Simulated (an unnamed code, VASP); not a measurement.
**One calculation of HgTe, two programs**

```
Hg Te
1.0
     4.65544    0.00000    0.00000
    -2.32772    4.03173    0.00000
     0.00000    0.00000   10.42319
Hg Te
3 3
Direct
  0.31614 0.31614 0.00000
  0.00000 0.68386 0.66667
  0.68386 0.00000 0.33333
  0.48557 0.48557 0.50000
  0.00000 0.51443 0.16667
  0.51443 0.00000 0.83333
```

Alike in both runs: task single point; functional r2SCAN; k mesh 6 × 6 × 4; occupations gaussian, width 0.02 eV; no spin polarisation.

```csv
,VASP,unnamed code
version,VASP 6.6.1,unnamed code
potentials or method,"VASP PAW PBE potentials, release 64 (Hg, Te), cutoff 520 eV","scalar-relativistic, plane waves, PAW"
valence electrons in the cell,54,108
```

The unnamed code gave:

* gap on the k mesh at the Fermi level (eV): 0.87
* least direct gap on the mesh (eV): 1.05
* pressure (GPa): -0.2
* traceless stress, the component that is largest in VASP (GPa): -0.11
* rms of the force components (eV/Å): 0.014

Q: Estimate VASP's values.

A: gap on the k mesh at the Fermi level (eV): 0.85; least direct gap on the mesh (eV): 1.03; pressure (GPa): 0.0; traceless stress, the component that is largest in VASP (GPa): -0.09; rms of the force components (eV/Å): 0.002.

VASP's potentials were made for PBE, not for r2SCAN. Atom by atom the forces differ by 0.014 eV/Å (rms over components). VASP's potentials hold 54 valence electrons a cell and the unnamed code's 108, so a difference there can come from the potentials and not from the codes.

Neither program's run includes spin-orbit coupling.

Time and hardware:

|  | VASP | unnamed code |
| --- | --- | --- |
| wall time | not given | 33 s |
| run on | 1 core | 1 thread |
| processor | Intel Xeon Platinum 8259CL (Skylake/Cascade Lake) | virtual AMD Turin (Zen 5) |
| launch command | `mpirun -np 1 vasp_std > vasp.out` | `dft run input.yaml --threads 1 --pin off --max-ram 2560MiB --backend cpu --events-out ev --progress --plain --runs-dir out` |

Each time is that of a single run on a shared host, so it is rough. A time includes anything else that the run computed. The unnamed code was a development build.
